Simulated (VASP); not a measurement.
# PbSe in VASP: a series of runs

The runs below take PbSe through single point, with PBE.

All numbers are computed with VASP 6.6.1; they aren't measurements. Logs are shortened: lines on timing, memory, paths and dates and some standing lists are left out, and cuts for length are marked.

**1. The cell of the first run**

Symmetry: Fm-3m, No. 225, cubic system. The conventional cell has a = 6.121 Å, b = 6.121 Å, c = 6.121 Å, α = 90.00°, β = 90.00°, γ = 90.00°. Pb (site symmetry m-3m) has 6 Se at 3.06 Å within 4.0 Å. Within 4.0 Å of Se (site symmetry m-3m) lie 6 Pb at 3.06 Å.

**2. Single point, PBE**

File INCAR:

```
PREC     = Accurate       # precision mode
ENCUT    = 500            # plane-wave cutoff, eV
EDIFF    = 1E-6           # SCF threshold, eV
ISMEAR   = 0              # smearing method
SIGMA    = 0.02           # smearing width, eV
LREAL    = False          # projectors in reciprocal space
LASPH    = True           # aspherical terms in the spheres
NELM     = 120            # most SCF steps
ALGO     = Normal         # electronic algorithm
ISIF     = 2              # what is computed and relaxed
LWAVE    = False          # write WAVECAR
LCHARG   = False          # write CHGCAR
GGA      = PE             # functional
NBANDS   = 17             # bands
GGA_COMPAT= False
```

File KPOINTS:

```
Automatic mesh
0
Gamma
  6 6 6
```

File POSCAR:

```
PbSe
1.0
    0.0000000000      3.0606500000      3.0606500000
    3.0606500000      0.0000000000      3.0606500000
    3.0606500000      3.0606500000      0.0000000000
Pb Se
1 1
Direct
    0.0000000000      0.0000000000      0.0000000000
    0.5000000000      0.5000000000      0.5000000000
```

Potentials or basis: VASP PAW PBE potentials, release 64 (Pb_d, Se).

Run with:

```console
$ cat potpaw_PBE.64/Pb_d/POTCAR potpaw_PBE.64/Se/POTCAR > POTCAR
$ mpirun -np 1 vasp_std > vasp.out
```

OUTCAR:

```text
PREC = Accurate
   ENCUT = 500
   EDIFF = 1E-6
   ISMEAR = 0
   LREAL = False
   LASPH = True
   NELM = 120
   ISIF = 2
   GGA = PE

 ion  position               nearest neighbor table
   1  0.000  0.000  0.000-   2 3.06   2 3.06   2 3.06   2 3.06   2 3.06   2 3.06
   2  0.500  0.500  0.500-   1 3.06   1 3.06   1 3.06   1 3.06   1 3.06   1 3.06

  LATTYP: Found a face centered cubic cell.
 ALAT       =     6.1213000000

  Lattice vectors:

 A1 = (   0.0000000000,   3.0606500000,   3.0606500000)
 A2 = (   3.0606500000,   0.0000000000,   3.0606500000)
 A3 = (   3.0606500000,   3.0606500000,   0.0000000000)

Analysis of symmetry for initial positions (statically):
=====================================================================
 Subroutine PRICEL returns:
 Original cell was already a primitive cell.

 Routine SETGRP: Setting up the symmetry group for a
 face centered cubic supercell.

 Subroutine GETGRP returns: Found 48 space group operations
 (whereof 48 operations were pure point group operations)
 out of a pool of 48 trial point group operations.

The static configuration has the point symmetry O_h .

Analysis of symmetry for dynamics (positions and initial velocities):
=====================================================================
 Subroutine PRICEL returns:
 Original cell was already a primitive cell.

 Routine SETGRP: Setting up the symmetry group for a
 face centered cubic supercell.

 Subroutine GETGRP returns: Found 48 space group operations
 (whereof 48 operations were pure point group operations)
 out of a pool of 48 trial point group operations.

The dynamic configuration has the point symmetry O_h .

 Subroutine INISYM returns: Found 48 space group operations
 (whereof 48 operations are pure point group operations),
 and found     1 'primitive' translations

----------------------------------------------------------------------------------------

                                     Primitive cell

  volume of cell :      57.3418

  direct lattice vectors                    reciprocal lattice vectors
     0.000000000  3.060650000  3.060650000    -0.163363991  0.163363991  0.163363991
     3.060650000  0.000000000  3.060650000     0.163363991 -0.163363991  0.163363991
     3.060650000  3.060650000  0.000000000     0.163363991  0.163363991 -0.163363991

  length of vectors
     4.328412740  4.328412740  4.328412740     0.282954733  0.282954733  0.282954733

  position of ions in fractional coordinates (direct lattice)
     0.000000000  0.000000000  0.000000000
     0.500000000  0.500000000  0.500000000

  ion indices of the primitive-cell ions
   primitive index   ion index
                 1           1
                 2           2

----------------------------------------------------------------------------------------

 KPOINTS: Automatic mesh

Automatic generation of k-mesh.
 Grid dimensions read from file:
 generate k-points for:    6    6    6

 Generating k-lattice:

  Cartesian coordinates                     Fractional coordinates (reciprocal lattice)
    -0.027227332  0.027227332  0.027227332     0.166666667  0.000000000  0.000000000
     0.027227332 -0.027227332  0.027227332     0.000000000  0.166666667  0.000000000
     0.027227332  0.027227332 -0.027227332     0.000000000  0.000000000  0.166666667

  Length of vectors
     0.047159122  0.047159122  0.047159122

  Shift w.r.t. Gamma in fractional coordinates (k-lattice)
     0.000000000  0.000000000  0.000000000

 Subroutine IBZKPT returns following result:
 ===========================================

 Found     16 irreducible k-points:

 Following reciprocal coordinates:
            Coordinates               Weight
  0.000000  0.000000  0.000000      1.000000
  0.166667  0.000000  0.000000      8.000000
  0.333333  0.000000  0.000000      8.000000
  0.500000  0.000000  0.000000      4.000000
  0.166667  0.166667  0.000000      6.000000
  0.333333  0.166667  0.000000     24.000000
[... 8 lines left out ...]
 -0.333333  0.333333  0.166667     24.000000
[... 40 lines left out ...]

  energy without entropy =       -8.18129240  energy(sigma->0) =       -8.18129240

 E-fermi :   5.2058     XC(G=0):  -9.5314

 val. band max:        5.0675219201   @ k =   0.5000   0.0000   0.0000
 cond. band min:       5.3600363642   @ k =   0.5000   0.0000   0.0000
 fundamental gap:      0.2925144440
 Fermi energy:         5.2058479974

 k-point     1 :       0.0000    0.0000    0.0000
  band No.  band energies     occupation
      1     -11.7673      2.00000
      2     -11.7673      2.00000
      3     -11.7673      2.00000
      4     -11.7635      2.00000
      5     -11.7635      2.00000
      6      -8.5281      2.00000
[... 9 lines left out ...]
     16      11.5839      0.00000
     17      13.2404      0.00000

 k-point     2 :       0.1667    0.0000    0.0000
  band No.  band energies     occupation
      1     -11.7704      2.00000
      2     -11.7704      2.00000
      3     -11.7664      2.00000
      4     -11.7583      2.00000
      5     -11.7583      2.00000
      6      -8.3210      2.00000
[... 9 lines left out ...]
     16      12.1622      0.00000
     17      14.9631      0.00000

 k-point     3 :       0.3333    0.0000    0.0000
  band No.  band energies     occupation
      1     -11.7824      2.00000
      2     -11.7824      2.00000
      3     -11.7649      2.00000
      4     -11.7419      2.00000
      5     -11.7419      2.00000
      6      -7.8074      2.00000
[... 9 lines left out ...]
     16      13.6148      0.00000
     17      16.8916      0.00000

 k-point     4 :       0.5000    0.0000    0.0000
  band No.  band energies     occupation
      1     -11.7885      2.00000
      2     -11.7885      2.00000
      3     -11.7644      2.00000
      4     -11.7337      2.00000
      5     -11.7337      2.00000
      6      -7.4625      2.00000
[... 9 lines left out ...]
     16      15.2214      0.00000
     17      15.2375      0.00000
[... 183 lines left out ...]
      1     -11.8286      2.00000
      2     -11.7677      2.00000
      3     -11.7667      2.00000
      4     -11.7392      2.00000
      5     -11.7348      2.00000
      6      -7.4116      2.00000
[... 9 lines left out ...]
     16      15.3183      0.00000
     17      15.6593      0.00000

 k-point    15 :      -0.3333    0.3333    0.1667
  band No.  band energies     occupation
      1     -11.8376      2.00000
      2     -11.7702      2.00000
      3     -11.7543      2.00000
      4     -11.7511      2.00000
      5     -11.7282      2.00000
      6      -7.1684      2.00000
[... 9 lines left out ...]
     16      16.4464      0.00000
     17      16.5121      0.00000

 k-point    16 :      -0.3333    0.5000    0.1667
  band No.  band energies     occupation
      1     -11.8654      2.00000
      2     -11.7704      2.00000
      3     -11.7577      2.00000
      4     -11.7390      2.00000
      5     -11.7226      2.00000
      6      -7.0709      2.00000
[... 9 lines left out ...]
     16      16.7352      0.00000
     17      17.7162      0.00000

------------------------ aborting loop because EDIFF is reached ----------------------------------------

  FORCE on cell =-STRESS in cart. coord.  units (eV):
  Direction    XX          YY          ZZ          XY          YZ          ZX
  --------------------------------------------------------------------------------------
  -------------------------------------------------------------------------------------
  Total        0.8464928      0.8464928      0.8464928     -0.0000000     -0.0000000     -0.0000000
  in kB       23.6517263     23.6517263     23.6517263     -0.0000000     -0.0000000     -0.0000000
  external PRESSURE =      23.6517263 kB  Pullay stress =       0.0000000 kB

 VOLUME and BASIS-vectors are now :
 -----------------------------------------------------------------------------
  energy-cutoff  :      500.00
  volume of cell :       57.34
      direct lattice vectors                 reciprocal lattice vectors
     0.000000000  3.060650000  3.060650000    -0.163363991  0.163363991  0.163363991
     3.060650000  0.000000000  3.060650000     0.163363991 -0.163363991  0.163363991
     3.060650000  3.060650000  0.000000000     0.163363991  0.163363991 -0.163363991

 POSITION                                       TOTAL-FORCE (eV/Angst)
 -----------------------------------------------------------------------------------
      0.00000      0.00000      0.00000        -0.000000      0.000000      0.000000
      3.06065      3.06065      3.06065         0.000000     -0.000000     -0.000000
 -----------------------------------------------------------------------------------
    total drift:                                0.000000     -0.000000     -0.000000

  FREE ENERGIE OF THE ION-ELECTRON SYSTEM (eV)
  ---------------------------------------------------
  free  energy   TOTEN  =        -8.1812923975 eV

  energy  without entropy=       -8.1812923975  energy(sigma->0) =       -8.18129240
```

It took 14 s on 1 thread of Intel Xeon 8259CL, shared host; peak memory 0.17 GiB.

Results:

```
Free energy            : -8.1813 eV
Pressure               : 2.4 GPa
Band gap on the k mesh : 0.29 eV
```

Levels at points of the mesh, in eV from the valence-band top:
```csv
k point,band 7,band 8,band 9,band 10,band 11,band 12,band 13,band 14
"(0.00, 0.00, 0.00)",-6.30,-1.88,-1.88,-1.88,4.71,4.71,4.71,6.52
"(0.50, 0.00, 0.00)",-8.80,-1.47,-1.47,0.00,0.29,1.70,1.70,8.55
"(0.50, 0.50, 0.00)",-7.38,-4.98,-3.24,-3.24,3.69,5.61,5.61,6.05
```

Caveat: spin-orbit coupling is left out, which moves the levels of the heavy elements.

**3. Single point, PBE**

File INCAR:

```
ALGO = Normal
EDIFF = 1E-6
ENCUT = 500
GGA = PE
GGA_COMPAT = False
ISIF = 2
ISMEAR = 0
LASPH = True
LCHARG = False
LREAL = False
LWAVE = False
NBANDS = 17
NELM = 120
PREC = Accurate
SIGMA = 0.02
```

File KPOINTS:

```
k-points
0
Gamma
  6 6 6
```

File POSCAR:

```
PbSe
1.0
   -0.0306065000      3.0606500000      3.0606500000
    3.0606500000     -0.0306065000      3.0606500000
    3.0300435000      3.0300435000      0.0000000000
Pb Se
1 1
Direct
    0.0000000000      0.0000000000      0.0000000000
    0.5000000000      0.5000000000      0.5000000000
```

Potentials or basis: VASP PAW PBE potentials, release 64 (Pb_d, Se).

Run with:

```console
$ cat potpaw_PBE.64/Pb_d/POTCAR potpaw_PBE.64/Se/POTCAR > POTCAR
$ mpirun -np 1 vasp_std > vasp.out
```

It took 29 s on 1 thread of Intel Xeon 8259CL, shared host; peak memory 0.2 GiB.

The run converged. Its results:

- Free energy: -8.1800 eV
- Pressure: 2.4 GPa
- Band gap on the k mesh: 0.20 eV (least direct gap 0.28 eV)

Stress tensor (GPa, compression positive):
```
2.37 0.34 0.00
0.34 2.37 0.00
0.00 0.00 2.36
```

Levels at points of the mesh, in eV from the valence-band top:
```tsv
k point	band 8	band 9	band 10	band 11	band 12	band 13
(0.00, 0.00, 0.00)	-2.00	-1.92	-1.84	4.66	4.67	4.69
(0.50, 0.00, 0.00)	-1.51	-1.46	0.00	0.29	1.68	1.74
(0.50, 0.50, 0.00)	-5.03	-3.37	-3.18	3.66	5.55	5.59
(0.00, 0.00, 0.50)	-1.56	-1.52	-0.09	0.20	1.58	1.64
(0.50, 0.00, 0.50)	-5.03	-3.28	-3.28	3.65	5.53	5.57
```

Caveat: spin-orbit coupling is left out, which moves the levels of the heavy elements.

**4. Single point, PBE**

File INCAR:

```
SYSTEM = PbSe
  PREC = Accurate
  ENCUT = 500
  EDIFF = 1E-6
  ISMEAR = 0
  SIGMA = 0.02
  LREAL = .FALSE.
  LASPH = .TRUE.
  NELM = 120
  ALGO = Normal
  ISIF = 2
  LWAVE = .FALSE.
  LCHARG = .FALSE.
  GGA = PE
  NBANDS = 17
  GGA_COMPAT = .FALSE.
```

File KPOINTS:

```
Automatic mesh
0
G
  6 6 6
  0 0 0
```

File POSCAR:

```
PbSe
1.0
   -0.0153032500      3.0606500000      3.0606500000
    3.0606500000     -0.0153032500      3.0606500000
    3.0453467500      3.0453467500      0.0000000000
Pb Se
1 1
Direct
    0.0000000000      0.0000000000      0.0000000000
    0.5000000000      0.5000000000      0.5000000000
```

Run with:

```console
$ cat potpaw_PBE.64/Pb_d/POTCAR potpaw_PBE.64/Se/POTCAR > POTCAR
$ mpirun -np 1 vasp_std > vasp.out
```

Run time: 33 s. Hardware: 1 thread of Intel Xeon 8259CL, shared host; peak memory 0.2 GiB.

It converged, with:

```
Free energy            : -8.1810 eV
Pressure               : 2.4 GPa
Band gap on the k mesh : 0.25 eV (least direct gap 0.29 eV)
```

Stress tensor (GPa, compression positive):
```
2.37 0.17 0.00
0.17 2.37 0.00
0.00 0.00 2.37
```

Levels at points of the mesh, in eV from the valence-band top:
```csv
k point,band 6,band 7,band 8,band 9,band 10,band 11,band 12,band 13,band 14,band 15
"(0.00, 0.00, 0.00)",-13.62,-6.33,-1.94,-1.90,-1.86,4.68,4.69,4.70,6.43,6.50
"(0.50, 0.00, 0.00)",-12.56,-8.84,-1.49,-1.47,0.00,0.29,1.69,1.72,8.52,9.99
"(0.50, 0.50, 0.00)",-12.18,-7.40,-5.01,-3.31,-3.21,3.67,5.58,5.60,6.03,11.27
"(0.00, 0.00, 0.50)",-12.55,-8.81,-1.52,-1.50,-0.04,0.25,1.64,1.67,8.54,10.09
"(0.50, 0.00, 0.50)",-12.18,-7.40,-5.01,-3.26,-3.26,3.67,5.58,5.59,6.03,11.27
```

Caveat: spin-orbit coupling is left out, which moves the levels of the heavy elements. A k mesh can miss the band edges.

**5. Single point, PBE**

File INCAR:

```
SYSTEM = PbSe
ALGO     = Normal         ! electronic algorithm
EDIFF    = 1E-6           ! SCF threshold, eV
ENCUT    = 500            ! plane-wave cutoff, eV
GGA      = PE             ! functional
GGA_COMPAT= .FALSE.      
ISIF     = 2              ! what is computed and relaxed
ISMEAR   = 0              ! smearing method
LASPH    = .TRUE.         ! aspherical terms in the spheres
LCHARG   = .FALSE.        ! write CHGCAR
LREAL    = .FALSE.        ! projectors in reciprocal space
LWAVE    = .FALSE.        ! write WAVECAR
NBANDS   = 17             ! bands
NELM     = 120            ! most SCF steps
PREC     = Accurate       ! precision mode
SIGMA    = 0.02           ! smearing width, eV
```

File KPOINTS:

```
k-points
0
G
  6 6 6
  0 0 0
```

File POSCAR:

```
PbSe
1.0
    0.0153032500      3.0606500000      3.0606500000
    3.0606500000      0.0153032500      3.0606500000
    3.0759532500      3.0759532500      0.0000000000
Pb Se
1 1
Direct
    0.0000000000      0.0000000000      0.0000000000
    0.5000000000      0.5000000000      0.5000000000
```

Run with:

```console
$ cat potpaw_PBE.64/Pb_d/POTCAR potpaw_PBE.64/Se/POTCAR > POTCAR
$ mpirun -np 1 vasp_std > vasp.out
```

It took 33 s on 1 thread of Intel Xeon 8259CL, shared host; peak memory 0.2 GiB.

Results (log left out):

| Quantity | Value |
| --- | --- |
| Free energy | -8.1810 eV |
| Pressure | 2.4 GPa |
| Band gap on the k mesh | 0.25 eV (least direct gap 0.29 eV) |

Stress tensor (GPa, compression positive):
```
 2.37 -0.17  0.00
-0.17  2.37  0.00
 0.00  0.00  2.36
```

Levels at points of the mesh, in eV from the valence-band top:
```csv
k point,band 7,band 8,band 9,band 10,band 11,band 12,band 13,band 14
"(0.00, 0.00, 0.00)",-6.33,-1.94,-1.90,-1.86,4.68,4.69,4.70,6.43
"(0.50, 0.00, 0.00)",-8.81,-1.52,-1.50,-0.04,0.25,1.64,1.67,8.54
"(0.50, 0.50, 0.00)",-7.40,-5.01,-3.31,-3.21,3.67,5.58,5.60,6.03
"(0.00, 0.00, 0.50)",-8.84,-1.49,-1.47,0.00,0.29,1.69,1.72,8.52
"(0.50, 0.00, 0.50)",-7.40,-5.01,-3.26,-3.26,3.67,5.58,5.59,6.03
```

Caveat: spin-orbit coupling is left out, which moves the levels of the heavy elements.

**6. Single point, PBE**

File INCAR:

```
SYSTEM = PbSe
  PREC = Accurate
  ENCUT = 500
  EDIFF = 1E-6
  ISMEAR = 0
  SIGMA = 0.02
  LREAL = .False.
  LASPH = .True.
  NELM = 120
  ALGO = Normal
  ISIF = 2
  LWAVE = .False.
  LCHARG = .False.
  GGA = PE
  NBANDS = 17
  GGA_COMPAT = .False.
```

File KPOINTS:

```
Automatic mesh
0
Gamma
  6 6 6
  0 0 0
```

File POSCAR:

```
PbSe
1.0
    0.0306065000      3.0606500000      3.0606500000
    3.0606500000      0.0306065000      3.0606500000
    3.0912565000      3.0912565000      0.0000000000
Pb Se
1 1
Direct
    0.0000000000      0.0000000000      0.0000000000
    0.5000000000      0.5000000000      0.5000000000
```

Potentials or basis: VASP PAW PBE potentials, release 64 (Pb_d, Se).

Run with:

```console
$ cat potpaw_PBE.64/Pb_d/POTCAR potpaw_PBE.64/Se/POTCAR > POTCAR
$ mpirun -np 1 vasp_std > vasp.out
```

It took 35 s on 1 thread of Intel Xeon 8259CL, shared host; peak memory 0.2 GiB.

The run converged. Its results:

- Free energy: -8.1800 eV
- Pressure: 2.4 GPa
- Band gap on the k mesh: 0.20 eV (least direct gap 0.28 eV)

Stress tensor (GPa, compression positive):
```
 2.37 -0.34  0.00
-0.34  2.37  0.00
 0.00  0.00  2.36
```

Levels at points of the mesh, in eV from the valence-band top:
| k point | band 7 | band 8 | band 9 | band 10 | band 11 | band 12 | band 13 | band 14 |
| --- | --- | --- | --- | --- | --- | --- | --- | --- |
| (0.00, 0.00, 0.00) | -6.35 | -2.00 | -1.92 | -1.84 | 4.66 | 4.67 | 4.69 | 6.34 |
| (0.50, 0.00, 0.00) | -8.81 | -1.56 | -1.52 | -0.09 | 0.20 | 1.58 | 1.64 | 8.52 |
| (0.50, 0.50, 0.00) | -7.43 | -5.03 | -3.37 | -3.18 | 3.66 | 5.55 | 5.59 | 6.00 |
| (0.00, 0.00, 0.50) | -8.88 | -1.51 | -1.46 | 0.00 | 0.29 | 1.68 | 1.74 | 8.49 |
| (0.50, 0.00, 0.50) | -7.42 | -5.03 | -3.28 | -3.28 | 3.65 | 5.53 | 5.57 | 6.03 |

Caveat: spin-orbit coupling is left out, which moves the levels of the heavy elements.

**7. Overview**

| cell | gap on the mesh (eV) | pressure (GPa) |
| --- | --- | --- |
| a = 4.328 Å, angles 60.0°, 2 atoms | 0.29 | 2.4 |
| a = 4.329, b = 4.329, c = 4.285 Å, angles 60.3, 60.3, 60.7°, 2 atoms | 0.20 | 2.4 |
| a = 4.328, b = 4.328, c = 4.307 Å, angles 60.2, 60.2, 60.3°, 2 atoms | 0.25 | 2.4 |
| a = 4.328, b = 4.328, c = 4.350 Å, angles 59.8, 59.8, 59.7°, 2 atoms | 0.25 | 2.4 |
| a = 4.329, b = 4.329, c = 4.372 Å, angles 59.7, 59.7, 59.3°, 2 atoms | 0.20 | 2.4 |

Alike in all rows: task single point; level PBE; potentials or basis VASP PAW PBE potentials, release 64 (Pb_d, Se); no spin polarisation; k mesh 6 × 6 × 6; cutoff (eV) 500; smearing gaussian 0.02 eV.

Caveats: spin-orbit coupling is left out, which moves the levels of the heavy elements.

Absolute energies hang on the potentials; compare differences alone.
